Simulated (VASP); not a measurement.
A run of VASP 6.6.1:

The input INCAR:

```
  ALGO = Normal
  EDIFF = 1E-6
  ENCUT = 520
  GGA = PE
  GGA_COMPAT = F
  ISIF = 2
  ISMEAR = -1
  LASPH = T
  LCHARG = F
  LREAL = Auto
  LWAVE = F
  NBANDS = 127
  NELM = 120
  PREC = Accurate
  SIGMA = 0.01
```

File KPOINTS:

```
k-points
0
Gamma
  1 1 1
```

Contents of POSCAR:

```
Al16NiO24
1.0
    2.4039417600      1.3879164200      4.3742070900
   -4.8078835200      2.7758328500      8.7484141900
    0.0000000000     -5.5516656900      8.7484141900
Al O Ni
16 24 1
Direct
    0.6430581969      0.3224083712      0.3271816649
    0.8484299546      0.4321431658      0.4268829878
    0.1526199026      0.0783578511      0.0728249346
    0.3782607611      0.1636762956      0.1912425662
    0.6494706726      0.3250737840      0.8095732906
    0.8308620977      0.4289480283      0.9127020518
    0.1425503671      0.0751192246      0.5778683139
    0.3512853824      0.1753713604      0.6788351785
    0.6488022374      0.8251474675      0.3245822641
    0.8521873896      0.9268953691      0.4278424384
    0.1444678793      0.5914745473      0.0723588488
    0.3498652730      0.6796783194      0.1798840393
    0.6434542758      0.8272950311      0.8218772185
    0.8450016925      0.9315417039      0.9240004641
    0.1425520503      0.5758510835      0.5714477898
    0.3456705175      0.6824796778      0.6707534256
    0.4445358925      0.0197974365      0.3863476315
    0.9409673176      0.1252193427      0.2801406631
    0.0535347847      0.3687495114      0.2475949250
    0.7542498273      0.2197152028      0.0335122651
    0.2468167470      0.2843775587      0.4682212781
    0.5335974415      0.4850096555      0.1224292138
    0.4442189247      0.0201530964      0.8794452730
    0.9491247545      0.1267089789      0.7737676136
    0.0352068581      0.3787720985      0.7133465003
    0.7423354197      0.2162416058      0.5408966186
    0.2744483169      0.2790437460      0.9145571788
    0.5463027369      0.4841557938      0.6158308263
    0.4407467705      0.5259665668      0.3778525951
    0.9373212508      0.6349407186      0.2747542141
    0.0532545024      0.8759679319      0.2255530055
    0.7421440292      0.7221044618      0.0368934323
    0.2502917238      0.7879639910      0.4632667773
    0.5545125954      0.9827384376      0.1207620196
    0.4431773782      0.5381785402      0.8676015099
    0.9375332041      0.6347933489      0.7672762300
    0.0515140885      0.8735609928      0.7259483571
    0.7486135955      0.7189266967      0.5311112085
    0.2420757706      0.7907363467      0.9643969138
    0.5532409575      0.9775089740      0.6220083029
    1.0925093055      0.3992179425      0.0459100333
```

Potentials or basis: VASP PAW PBE potentials, release 64 (Al, O, Ni).

The run is started by

```bash
$ cat potpaw_PBE.64/Al/POTCAR potpaw_PBE.64/O/POTCAR potpaw_PBE.64/Ni/POTCAR > POTCAR
$ mpirun -np 1 vasp_gam > vasp.out
```

Hardware: 1 thread of Intel Xeon 8481C, with other jobs on the host.

Question: How long does it take, and how much memory?

Answer: Run time: 3.1 min on 1 thread of Intel Xeon 8481C, on a shared host, peak memory 0.53 GiB. Counts: scf iterations 18, k points 1.
